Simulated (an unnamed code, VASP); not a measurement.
One calculation of SiB4Mo, two programs

```
Si B Mo
1.0
     3.03837    0.00000    0.00000
     0.00000    3.03837    0.00000
     0.00000    0.00000    6.03466
Si B Mo
1 4 1
Direct
  0.50000 0.50000 0.50000
  0.00000 0.00000 0.63367
  0.50000 0.50000 0.15271
  0.50000 0.50000 0.84729
  0.00000 0.00000 0.36633
  0.00000 0.00000 0.00000
```

Change from the starting cell: species swapped into the DyErC4 type (P4/mmm, No. 123).

Alike in both runs: task relaxation of cell and atoms; functional PBE; k mesh 12 × 12 × 6; occupations gaussian, width 0.1 eV; no spin polarisation.

|  | VASP | unnamed code |
| --- | --- | --- |
| version | VASP 6.6.1 | unnamed code |
| potentials or method | VASP PAW PBE potentials, release 64 (Si, B, Mo_sv) | scalar-relativistic, plane waves, PAW |
| plane-wave cutoff (eV) | 600 | 420 |
| valence electrons in the cell | 30 | 30 |

|  | VASP | unnamed code | unnamed code less VASP |
| --- | --- | --- | --- |
| gap on the k mesh at the Fermi level, each at its own relaxed structure (eV) | none | none | - |
| relaxed volume (Å³/atom) | 9.31 | 9.31 | -0.004 |
| relaxed length of the cell vector where the two differ most in proportion (Å) | 3.049 | 3.049 | -0.0004 |

A gap of «none» marks a metal or a gap that the smearing closes.

How long it took:

|  | VASP | unnamed code |
| --- | --- | --- |
| wall time | not given | 47 s |
| run on | 1 core | 1 thread |
| processor | Intel Xeon 6975P-C (Granite Rapids) | Arm Neoverse V1 |
| launch command | `mpirun -np 1 vasp_std > vasp.out` | `dft run input.yaml --threads 1 --pin off --max-ram 2560MiB --backend cpu --events-out ev --progress --plain --runs-dir out` |

Each run was timed once on a shared host, so it is rough. The unnamed code's time covers its whole relaxation, of 5 steps. The unnamed code was a development build. These times show the scale of the cost.
